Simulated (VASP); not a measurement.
# Cd (P6_3/mmc) in VASP: a series of runs

Runs on Cd. Level: r2SCAN. Tasks: single point.

Everything below comes from runs of VASP 6.6.1. Logs are shortened: lines on timing, memory, paths and dates and some standing lists are left out, and cuts for length are marked.

### Step 1. The cell of the first run

The structure is hexagonal, space group P6_3/mmc (No. 194). Conventional cell: a = 2.962 Å, b = 2.962 Å, c = 11.981 Å, α = 90.00°, β = 90.00°, γ = 120.00°. Within 3.9 Å of Cd (site symmetry -3m) lie 12 Cd at 2.96 to 3.45 Å. Cd (site symmetry -6m2) has 12 Cd at 2.96 to 3.45 Å within 3.9 Å.

### Step 2. Single point, r2SCAN (22.76 Å³/atom)

POSCAR

```
Cd
1.0
    2.9618735568      0.0000000000      0.0000000000
   -1.4809367784      2.5650577429      0.0000000000
    0.0000000000      0.0000000000     11.9810934614
Cd
4
Direct
    0.0000000000      0.0000000000      0.0000000000
    0.3333333333      0.6666666667      0.2500000000
    0.0000000000      0.0000000000      0.5000000000
    0.6666666667      0.3333333333      0.7500000000
```

INCAR.step1

```
SYSTEM = Cd
ALGO = Normal
EDIFF = 1E-4
ENCUT = 520
GGA = PE
ISMEAR = 0
LASPH = .TRUE.
LCHARG = .FALSE.
LREAL = .FALSE.
LWAVE = .TRUE.
NBANDS = 32
NELM = 60
PREC = Accurate
SIGMA = 0.1
```

INCAR.step2

```
SYSTEM = Cd
ALGO = Normal
EDIFF = 1E-6
ENCUT = 520
ISIF = 2
ISMEAR = 0
ISTART = 1
LASPH = .TRUE.
LCHARG = .TRUE.
LELF = .TRUE.
LMIXTAU = .TRUE.
LREAL = .FALSE.
LVHAR = .TRUE.
LWAVE = .FALSE.
METAGGA = R2SCAN
NBANDS = 32
NELM = 60
PREC = Accurate
SIGMA = 0.1
```

KPOINTS

```
k-points
0
G
  15 15 4
  0 0 0
```

Potentials or basis: VASP PAW PBE potentials, release 64 (Cd).

On the command line:

```sh
$ cat potpaw_PBE.64/Cd/POTCAR > POTCAR
$ cp INCAR.step1 INCAR
$ mpirun -np 1 vasp_std > vasp.out
$ cp INCAR.step2 INCAR
$ mpirun -np 1 vasp_std > vasp.out
```

OUTCAR:

```text
SYSTEM = Cd
   EDIFF = 1E-6
   ENCUT = 520
   ISIF = 2
   ISMEAR = 0
   ISTART = 1
   LASPH = .TRUE.
   LREAL = .FALSE.
   METAGGA = R2SCAN
   NELM = 60
   PREC = Accurate

 ion  position               nearest neighbor table
   1  0.000  0.000  0.000-   2 3.45   4 3.45   2 3.45   4 3.45   4 3.45   2 3.45
   2  0.333  0.667  0.250-   1 3.45   3 3.45   1 3.45   3 3.45   1 3.45   3 3.45
   3  0.000  0.000  0.500-   2 3.45   4 3.45   2 3.45   4 3.45   4 3.45   2 3.45
   4  0.667  0.333  0.750-   1 3.45   3 3.45   1 3.45   3 3.45   1 3.45   3 3.45

  LATTYP: Found a hexagonal cell.
 ALAT       =     2.9618735568
 C/A-ratio  =     4.0451063260

  Lattice vectors:

 A1 = (   2.9618735568,   0.0000000000,   0.0000000000)
 A2 = (  -1.4809367784,   2.5650577429,   0.0000000000)
 A3 = (   0.0000000000,   0.0000000000,  11.9810934614)

Analysis of symmetry for initial positions (statically):
=====================================================================
 Subroutine PRICEL returns:
 Original cell was already a primitive cell.

 Routine SETGRP: Setting up the symmetry group for a
 hexagonal supercell.

 Subroutine GETGRP returns: Found 24 space group operations
 (whereof 12 operations were pure point group operations)
 out of a pool of 24 trial point group operations.

The static configuration has the point symmetry D_3d.
 The point group associated with its full space group is D_6h.

Analysis of symmetry for dynamics (positions and initial velocities):
=====================================================================
 Subroutine PRICEL returns:
 Original cell was already a primitive cell.

 Routine SETGRP: Setting up the symmetry group for a
 hexagonal supercell.

 Subroutine GETGRP returns: Found 24 space group operations
 (whereof 12 operations were pure point group operations)
 out of a pool of 24 trial point group operations.

The dynamic configuration has the point symmetry D_3d.
 The point group associated with its full space group is D_6h.

 Subroutine INISYM returns: Found 24 space group operations
 (whereof 12 operations are pure point group operations),
 and found     1 'primitive' translations

----------------------------------------------------------------------------------------

                                     Primitive cell

  volume of cell :      91.0249
[... 91 lines left out ...]
   ENCUT  =  520.0 eV  38.22 Ry    6.18 a.u.   5.51  5.51 22.28*2*pi/ulx,y,z
   NELM   =     60;   NELMIN=  2; NELMDL=  0     # of ELM steps
   EDIFF  = 0.1E-05   stopping-criterion for ELM
   LREAL  =      F    real-space projection
   EDIFFG = 0.1E-04   stopping-criterion for IOM
   NSW    =      0    number of steps for IOM
   IBRION =     -1    ionic relax: 0-MD 1-quasi-New 2-CG
   NFREE  =      0    steps in history (QN), initial steepest desc. (CG)
   ISIF   =      2    stress and relaxation
   ISYM   =      2    0-nonsym 1-usesym 2-fastsym
   POTIM  = 0.5000    time-step for ionic-motion
   TEBEG  =    0.0;   TEEND  =   0.0 temperature during run
   PSTRESS=    0.0 pullay stress
   NELECT =      48.0000    total number of electrons
   NUPDOWN=      -1.0000    fix difference up-down
   EMIN   =  10.00;   EMAX   =-10.00  energy-range for DOS
   EFERMI =   0.00;   METHOD = LEGACY
   ISMEAR =     0;   SIGMA  =   0.10  broadening in eV -4-tet -1-fermi 0-gaus
   EFERMI_NEDOS =   21; number of points for ismear=-14 and -15
   IALGO  =     38    algorithm
   IMIX   =      4    mixing-type and parameters
     AMIX     =   0.40;   BMIX     =  1.00
     AMIX_MAG =   1.60;   BMIX_MAG =  1.00
  volume/ion in A,a.u.               =      22.76       153.57
  Fermi-wavevector in a.u.,A,eV,Ry     =   1.322620  2.499390 23.801006  1.749325
  Thomas-Fermi vector in A             =   2.452288
   LORBIT       =      0    0 simple, 1 ext, 2 COOP (PROOUT), +10 PAW based schemes
   METAGGA = R2SCAN    functional components
   LHFCALC =     F    Hartree Fock is set to
   AEXX    =    0.0000 exact exchange contribution
   IVDW    =     0    specifies the selected vdW correction
   LEPSILON=     F    determine dielectric tensor
   LRPA    =     F    only Hartree local field effects (RPA)
 non-spin polarized calculation
 Gauss-broadening in eV      SIGMA  =   0.10
  energy-cutoff  :      520.00
  volume of cell :       91.02
 maximum number of plane-waves:      2517
 NGX is ok and might be reduce to    24

 number of electron      48.0000004 magnetization

 Free energy of the ion-electron system (eV)
  ---------------------------------------------------
  ext. energy  EPLUGINS =         0.00000000
  ---------------------------------------------------
  free energy    TOTEN  =       -80.38060637 eV

  energy without entropy =      -80.37513666  energy(sigma->0) =      -80.37787151

 E-fermi :   2.4759     XC(G=0): -11.4583

 val. band max:        2.4741267125   @ k =   0.1333   0.0000   0.5000
 cond. band min:       2.5961518231   @ k =   0.3333   0.2667   0.0000
 fundamental gap:      0.1220251105
 Fermi energy:         2.4759017522

 k-point     1 :       0.0000    0.0000    0.0000
  band No.  band energies     occupation
      1      -7.7166      2.00000
      2      -7.6342      2.00000
      3      -7.6339      2.00000
      4      -7.5506      2.00000
      5      -7.0522      2.00000
      6      -7.0522      2.00000
[... 829 lines left out ...]
     31       7.6867      0.00000
     32       8.1613      0.00000

 [... further k-points ...]

------------------------ aborting loop because EDIFF is reached ----------------------------------------

  FORCE on cell =-STRESS in cart. coord.  units (eV):
  Direction    XX          YY          ZZ          XY          YZ          ZX
  --------------------------------------------------------------------------------------
  -------------------------------------------------------------------------------------
  Total       -0.2876025     -0.2876025     -0.4276707      0.0000000     -0.0000000      0.0000000
  in kB       -5.0622446     -5.0622446     -7.5276591      0.0000000     -0.0000000      0.0000000
  external PRESSURE =      -5.8840495 kB  Pullay stress =       0.0000000 kB

 VOLUME and BASIS-vectors are now :
 -----------------------------------------------------------------------------
  energy-cutoff  :      520.00
  volume of cell :       91.02
      direct lattice vectors                 reciprocal lattice vectors
     2.961873557  0.000000000  0.000000000     0.337624136  0.194927386  0.000000000
    -1.480936778  2.565057743  0.000000000     0.000000000  0.389854771  0.000000000
     0.000000000  0.000000000 11.981093461     0.000000000  0.000000000  0.083464836

 POSITION                                       TOTAL-FORCE (eV/Angst)
 -----------------------------------------------------------------------------------
      0.00000      0.00000      0.00000         0.000000      0.000000     -0.000000
     -0.00000      1.71004      2.99527        -0.000000     -0.000000      0.000000
      0.00000      0.00000      5.99055        -0.000000      0.000000     -0.000000
      1.48094      0.85502      8.98582         0.000000      0.000000      0.000000
 -----------------------------------------------------------------------------------
    total drift:                               -0.000000      0.000000     -0.000000

  FREE ENERGIE OF THE ION-ELECTRON SYSTEM (eV)
  ---------------------------------------------------
  free  energy   TOTEN  =       -80.3806063737 eV

  energy  without entropy=      -80.3751366558  energy(sigma->0) =      -80.37787151
```

OUTCAR.step1:

```text
SYSTEM = Cd
   EDIFF = 1E-4
   ENCUT = 520
   GGA = PE
   ISMEAR = 0
   LASPH = .TRUE.
   LREAL = .FALSE.
   NELM = 60
[... 1070 lines left out ...]
     -0.00000      1.71004      2.99527         0.000000     -0.000000      0.000000
      0.00000      0.00000      5.99055         0.000000     -0.000000      0.000000
      1.48094      0.85502      8.98582        -0.000000      0.000000     -0.000000
 -----------------------------------------------------------------------------------
    total drift:                               -0.000000      0.000000     -0.000000

  FREE ENERGIE OF THE ION-ELECTRON SYSTEM (eV)
  ---------------------------------------------------
  free  energy   TOTEN  =        -2.9500555049 eV

  energy  without entropy=       -2.9434299927  energy(sigma->0) =       -2.94674275
```

OSZICAR.step1:

```text
N       E                     dE             d eps       ncg     rms          rms(c)
DAV:   1     0.393168528739E+03    0.39317E+03   -0.25618E+04  5216   0.150E+03
DAV:   2     0.776631207313E+01   -0.38540E+03   -0.36710E+03  5336   0.404E+02
DAV:   3    -0.310805829071E+01   -0.10874E+02   -0.10808E+02  6104   0.786E+01
DAV:   4    -0.313906680963E+01   -0.31009E-01   -0.30985E-01  5448   0.373E+00
DAV:   5    -0.313915912567E+01   -0.92316E-04   -0.92316E-04  6208   0.189E-01    0.580E+00
DAV:   6    -0.295638646475E+01    0.18277E+00   -0.53705E-01  5632   0.673E+00    0.466E+00
DAV:   7    -0.294898925114E+01    0.73972E-02   -0.62699E-02  5776   0.182E+00    0.220E+00
DAV:   8    -0.294997324191E+01   -0.98399E-03   -0.75690E-03  5560   0.873E-01    0.139E-01
DAV:   9    -0.295005550490E+01   -0.82263E-04   -0.95406E-05  3880   0.899E-02
   1 F= -.29500555E+01 E0= -.29467427E+01  d E =-.662551E-02
```

Wall time 11 min (1 thread of Intel Xeon 6975P-C (Granite Rapids), shared host); peak memory 0.34 GiB.

Results:

```yaml
Free_energy: -80.3806 eV
Pressure: -0.6 GPa
Band_gap_on_the_k_mesh: zero (bands 24 and 25 overlap by 4.39 eV)
```

Levels at points of the mesh, in eV from the Fermi level:
```
           k point  band 20  band 21  band 22  band 23  band 24  band 25  band 26  band 27  band 28  band 29
(0.00, 0.00, 0.00)    -8.78    -8.69    -7.35    -7.35    -3.86    -2.92     2.79     2.79     8.97    13.45
(0.00, 0.00, 0.50)    -8.81    -8.35    -8.35    -5.71    -5.71    -0.51    -0.51     6.41     6.41    15.66
```

Caveat: the PAW data sets were made with another functional, which shifts forces and pressure a little.

### Step 3. Single point, r2SCAN (23.42 Å³/atom)

This run uses another cell than the first one, of 23.42 Å³/atom.

POSCAR

```
Cd
1.0
    2.9710911519      0.0000000000      0.0000000000
   -1.4855455759      2.5730404145      0.0000000000
    0.0000000000      0.0000000000     12.2536698062
Cd
4
Direct
    0.0000000000      0.0000000000      0.0000000000
    0.3333333333      0.6666666667      0.2500000000
    0.0000000000      0.0000000000      0.5000000000
    0.6666666667      0.3333333333      0.7500000000
```

INCAR.step1

```
SYSTEM = Cd
ALGO = Normal ; EDIFF = 1E-4
ENCUT = 520 ; GGA = PE
ISMEAR = 0 ; LASPH = .TRUE.
LCHARG = .FALSE. ; LREAL = .FALSE.
LWAVE = .TRUE. ; NBANDS = 32
NELM = 80 ; PREC = Accurate
SIGMA = 0.1
```

INCAR.step2

```
SYSTEM = Cd
ALGO = Normal ; EDIFF = 1E-6
ENCUT = 520 ; ISIF = 2
ISMEAR = 0 ; ISTART = 1
LASPH = .TRUE. ; LCHARG = .TRUE.
LELF = .TRUE. ; LMIXTAU = .TRUE.
LREAL = .FALSE. ; LVHAR = .TRUE.
LWAVE = .FALSE. ; METAGGA = R2SCAN
NBANDS = 32 ; NELM = 80
PREC = Accurate ; SIGMA = 0.1
```

KPOINTS is that of step 2.

Potentials or basis: VASP PAW PBE potentials, release 64 (Cd).

On the command line:

```sh
$ cat potpaw_PBE.64/Cd/POTCAR > POTCAR
$ cp INCAR.step1 INCAR
$ mpirun -np 1 vasp_std > vasp.out
$ cp INCAR.step2 INCAR
$ mpirun -np 1 vasp_std > vasp.out
```

Run time: 13 min. Hardware: 1 thread of Intel Xeon 6975P-C (Granite Rapids), shared host; peak memory 0.35 GiB.

It converged, with:

| Quantity | Value |
| --- | --- |
| Free energy | -80.3611 eV |
| Pressure | -1.5 GPa |
| Band gap on the k mesh | zero (bands 24 and 25 overlap by 4.38 eV) |

Stress tensor (GPa, compression positive):
```
-1.41  0.00  0.00
 0.00 -1.41  0.00
 0.00  0.00 -1.76
```

Levels at points of the mesh, in eV from the Fermi level:
```
           k point  band 22  band 23  band 24  band 25  band 26  band 27
(0.00, 0.00, 0.00)    -7.20    -7.20    -4.03    -2.81     2.50     2.50
(0.00, 0.00, 0.50)    -8.15    -5.66    -5.66    -0.64    -0.64     5.95
```

Caveat: the PAW data sets were made with another functional, which shifts forces and pressure a little.

The gap in the log of VASP goes by the Fermi energy; the results here count the filled bands.